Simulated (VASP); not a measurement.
## SiC2: single point with PBE

SiC2:

```
Si C
1.0
     2.08437    0.00000    0.00000
    -1.04218    1.80511    0.00000
     0.00000    0.00000   21.70052
Si C
2 4
Direct
  0.66667 0.33333 0.83333
  0.66667 0.33333 0.16667
  0.33333 0.66667 0.83333
  0.33333 0.66667 0.16667
  0.33333 0.66667 0.50000
  0.66667 0.33333 0.50000
```

```yaml
Program: VASP 6.6.1
Task: single point
Functional: PBE
Potentials_or_basis: VASP PAW PBE potentials, release 64 (Si, C)
Cutoff: 600 eV
k_mesh: 12 × 12 × 1
Occupations: gaussian, width 0.1 eV
Spin: collinear spin
Starting_moments: "[0.0, 0.0, 1.0, 1.0, 1.0, 1.0] μB"
Dipole_correction: no
Further_INCAR_settings: ALGO = Normal; EDIFF = 1e-06; NBANDS = 25
```

```json
{
  "Pressure": "338.2 GPa",
  "Band gap on the k mesh": "zero (filled and empty bands overlap)",
  "Net moment": "0.00 μB per cell",
  "Valence electrons inside the program's atomic spheres": "Si 3.66; C 4.48, 3.45 (each value once)"
}
```

Stress tensor (GPa, compression positive):
```
507.40   0.00   0.00
  0.00 507.40   0.00
  0.00   0.00  -0.33
```

Levels at points of the mesh, in eV from the Fermi level:
Spin up:
| k point | band 9 | band 10 | band 11 | band 12 | band 13 | band 14 | band 15 | band 16 |
| --- | --- | --- | --- | --- | --- | --- | --- | --- |
| (0.00, 0.00, 0.00) | -0.18 | -0.09 | -0.09 | -0.09 | -0.09 | 0.27 | 1.01 | 2.12 |
| (0.50, 0.00, 0.00) | -4.02 | -3.53 | -0.38 | -0.38 | 1.72 | 3.50 | 3.51 | 9.20 |
Spin down:
```csv
k point,band 9,band 10,band 11,band 12,band 13,band 14,band 15,band 16
"(0.00, 0.00, 0.00)",-0.18,-0.09,-0.09,-0.09,-0.09,0.27,1.01,2.13
"(0.50, 0.00, 0.00)",-4.02,-3.53,-0.38,-0.38,1.72,3.50,3.51,9.20
```

Run time: 100 s on 1 thread of Intel(R) Xeon(R) Processor (Emerald Rapids), on a shared host, peak memory 0.3 GiB.

Caveat: atoms lie so close that the PAW spheres overlap strongly, which falsifies energies and pressures; the stress differs along the axes, from -0 to 507 GPa.
